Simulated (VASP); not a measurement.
Wanted: the native input for a VASP 6.6.1 run.

- Task: single point
- Functional: PBE
- Potentials or basis: VASP PAW PBE potentials, release 64 (B, Te)
- Cutoff: 500 eV
- k mesh: 3 × 3 × 6
- Occupations: gaussian, width 0.1 eV
- Spin: no spin polarisation
- Dipole correction: no
- Further INCAR settings: ALGO = Normal; EDIFF = 1e-06; NBANDS = 28

The structure of B2Te lies in POSCAR:

```
B2Te
1.0
    6.2250810712      0.0000000000      0.0000000000
   -3.1125405356      5.3910783483      0.0000000000
    0.0000000000      0.0000000000      3.6870581086
B Te
6 3
Direct
    0.1209925612      0.2419851223      0.0000000000
    0.8790074388      0.1209925612      0.6666666667
    0.7580148777      0.8790074388      0.3333333333
    0.8790074388      0.7580148777      0.0000000000
    0.1209925612      0.8790074388      0.6666666667
    0.2419851223      0.1209925612      0.3333333333
    0.5000000000      0.0000000000      0.0000000000
    0.5000000000      0.5000000000      0.6666666667
    0.0000000000      0.5000000000      0.3333333333
```

These files were run (other wordings do the same):

INCAR

```
SYSTEM = B2Te
PREC = Accurate
ENCUT = 500
EDIFF = 1E-6
ISMEAR = 0
SIGMA = 0.1
LREAL = .FALSE.
LASPH = .TRUE.
NELM = 120
ALGO = Normal
ISIF = 2
LWAVE = .FALSE.
LCHARG = .FALSE.
GGA = PE
NBANDS = 28
GGA_COMPAT = .FALSE.
```

KPOINTS

```
Automatic mesh
0
G
  3 3 6
  0 0 0
```

Potentials or basis: VASP PAW PBE potentials, release 64 (B, Te).

Command:

```bash
$ cat potpaw_PBE.64/B/POTCAR potpaw_PBE.64/Te/POTCAR > POTCAR
$ mpirun -np 1 vasp_std > vasp.out
```

It gave:

The pressure is 0.2 GPa. The largest force is 0.030 eV/Å and the band gap on the k mesh is zero (bands 18 and 19 overlap by 1.37 eV).

Caveat: the k points lie up to 0.39 Å⁻¹ apart, too coarse for converged energies and pressures of a metal; spin-orbit coupling is left out, which moves the levels of the heavy elements.

Run time: 68 s on 1 thread of Intel Xeon 8259CL, on a shared host, peak memory 0.25 GiB.
